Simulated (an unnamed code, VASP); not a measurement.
NbTlTe4 in VASP and in the unnamed code

```
Nb Tl Te
1.0
    -4.47204    4.47204    2.75056
     4.47204   -4.47204    2.75056
     4.47204    4.47204   -2.75056
Nb Tl Te
1 1 4
Direct
  0.87666 0.87666 0.00000
  0.37664 0.37664 0.00000
  0.87693 0.57592 0.69898
  0.87693 0.17795 0.30102
  0.17795 0.87693 0.30102
  0.57592 0.87693 0.69898
```

Alike in both runs: functional PBE; k mesh 8 × 8 × 8; occupations gaussian, width 0.01 eV; no spin polarisation.

The unnamed code relaxed the structure, and its values are those at the end. VASP's run is a single point on that final structure, the one shown.

|  | VASP | unnamed code |
| --- | --- | --- |
| version | VASP 6.6.1 | unnamed code |
| potentials or method | VASP PAW PBE potentials, release 64 (Nb_sv, Tl_d, Te) | scalar-relativistic, plane waves, PAW |
| plane-wave cutoff (eV) | 520 | 420 |
| valence electrons in the cell | 50 | 90 |

The unnamed code gave:

- gap on the k mesh at the Fermi level (eV): none
- pressure (GPa): 0.0
- rms of the force components (eV/Å): 0.001

Question: What did VASP give for the same quantities?

Answer: gap on the k mesh at the Fermi level (eV): none; pressure (GPa): -0.1; rms of the force components (eV/Å): 0.005.

A gap of «none» marks a metal or a gap that the smearing closes. VASP's potentials hold 50 valence electrons a cell and the unnamed code's 90, so a difference there can come from the potentials and not from the codes.

Spin-orbit coupling is off throughout.

Time and hardware:

- unnamed code: 16 min of wall time on 1 thread of an AMD EPYC 7B13 (Zen 3), started by `dft run input.yaml --threads 1 --pin off --max-ram 2560MiB --backend cpu --events-out ev --progress --plain --runs-dir out`.

Each run was timed once on a host shared with other jobs, which can slow it. The unnamed code's time covers its whole relaxation, of 16 steps. The unnamed code was a development build. These times show the scale of the cost.
